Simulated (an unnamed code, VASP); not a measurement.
# Two plane-wave programs on La

```
La
1.0
     5.72821    0.00000    0.00000
    -2.86410    4.96077    0.00000
     0.00000    0.00000    3.43177
La
3
Direct
  0.00000 0.00000 0.00000
  0.33333 0.66667 0.50000
  0.66667 0.33333 0.50000
```

Alike in both runs: functional LDA; k mesh 6 × 6 × 9; occupations fermi-dirac, width 0.1 eV; no spin polarisation.

The unnamed code relaxed the structure, and its values are those at the end. VASP's run is a single point on that final structure, the one shown.

```csv
,VASP,unnamed code
version,VASP 6.6.1,unnamed code
potentials or method,"VASP PAW LDA potentials, release 64 (La)","plane waves (420 eV) with PAW, scalar-relativistic"
plane-wave cutoff (eV),520,420
valence electrons in the cell,33,33
```

```tsv
	VASP	unnamed code	unnamed code less VASP
pressure (GPa)	-0.1	0.0	+0.09
```

The unnamed code warns that its potentials were made for another functional, while VASP's fit it. LDA's correlation is that of Perdew and Zunger in VASP and of Perdew and Wang (1992) in the unnamed code.

Spin-orbit coupling is off throughout.
